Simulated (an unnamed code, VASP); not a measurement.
## Ti: VASP beside the unnamed code

```
Ti
1.0
     3.25551    0.00000    0.00000
     0.00000    3.25551    0.00000
     0.00000    0.00000   17.76652
Ti
7
Direct
  0.50000 0.50000 0.22514
  0.00000 0.00000 0.31676
  0.50000 0.50000 0.40838
  0.00000 0.00000 0.50000
  0.50000 0.50000 0.59162
  0.00000 0.00000 0.68324
  0.50000 0.50000 0.77486
```

Alike in both runs: task single point; functional PBE; k mesh 11 × 11 × 1; occupations gaussian, width 0.1 eV; no spin polarisation.

```csv
,VASP,unnamed code
version,VASP 6.6.1,unnamed code
potentials or method,"VASP PAW PBE potentials, release 64 (Ti_sv)","scalar-relativistic, plane waves, PAW"
plane-wave cutoff (eV),520,420
valence electrons in the cell,84,84
```

|  | VASP | unnamed code | unnamed code less VASP |
| --- | --- | --- | --- |
| gap on the k mesh at the Fermi level (eV) | none | none | - |
| rms of the force components (eV/Å) | 0.194 | 0.192 | -0.0020 |

Atom by atom the forces differ by 0.004 eV/Å (rms over components). A gap of «none» marks a metal or a gap that the smearing closes. The functional is the same, so the differences come from potentials, cutoffs and numerics.

Run times:

- unnamed code: 12 s of wall time on 1 thread of an Intel Xeon at 2.7 GHz, started by `dft run input.yaml --threads 1 --pin off --max-ram 2560MiB --backend cpu --events-out ev --progress --plain --runs-dir out`.

Each run was timed once on a host shared with other jobs, which can slow it. A run may also have computed things that aren't shown. The unnamed code was a development build. These times show the scale of the cost.
